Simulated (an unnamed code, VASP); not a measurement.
**One calculation of Ni, two programs**

```
Ni
1.0
     0.00000    1.80084    1.80084
     1.80084    0.00000    1.80084
     1.80084    1.80084    0.00000
Ni
1
Direct
  0.00000 0.00000 0.00000
```

Change from the starting cell: strain +0.040 along x and y, +0.040 along z, atoms carried along.

Alike in both runs: task single point; functional PBEsol; k mesh 30 × 30 × 30; occupations gaussian, width 0.15 eV; collinear spin.

|  | VASP | unnamed code |
| --- | --- | --- |
| version | VASP 6.6.1 | unnamed code |
| potentials or method | VASP PAW PBE potentials, release 64 (Ni) | scalar-relativistic, plane waves, PAW |
| plane-wave cutoff (eV) | 600 | 420 |
| valence electrons in the cell | 10 | 18 |

The unnamed code gave:

- gap on the k mesh at the Fermi level (eV): none
- pressure (GPa): -20.3
- net moment per atom (μB): 0.66
- size of the moment on the site where the two differ most (μB): 0.70

Q: What did VASP give for the same quantities?

A: gap on the k mesh at the Fermi level (eV): none; pressure (GPa): -20.1; net moment per atom (μB): 0.64; size of the moment on the site where the two differ most (μB): 0.66.

VASP's potentials were made for PBE, not for PBEsol. Site moments also hang on the region over which each program counts them. A gap of «none» marks a metal or a gap that the smearing closes. VASP's potentials hold 10 valence electrons a cell and the unnamed code's 18, so a difference there can come from the potentials and not from the codes.

Cost of the runs:

|  | VASP | unnamed code |
| --- | --- | --- |
| wall time | not given | 5 s |
| run on | 1 core | 2 threads |
| processor | virtual AMD Turin | AMD EPYC 9R45 (Zen 5) |
| launch command | `mpirun -np 1 vasp_std > vasp.out` | `dft run input.yaml --threads 2 --pin off --max-ram 5120MiB --backend cpu --events-out ev --progress --plain --runs-dir out` |

Each time is that of a single run on a shared host, so it is rough. A run may also have computed things that aren't shown. The unnamed code was a development build. These times show the scale of the cost.
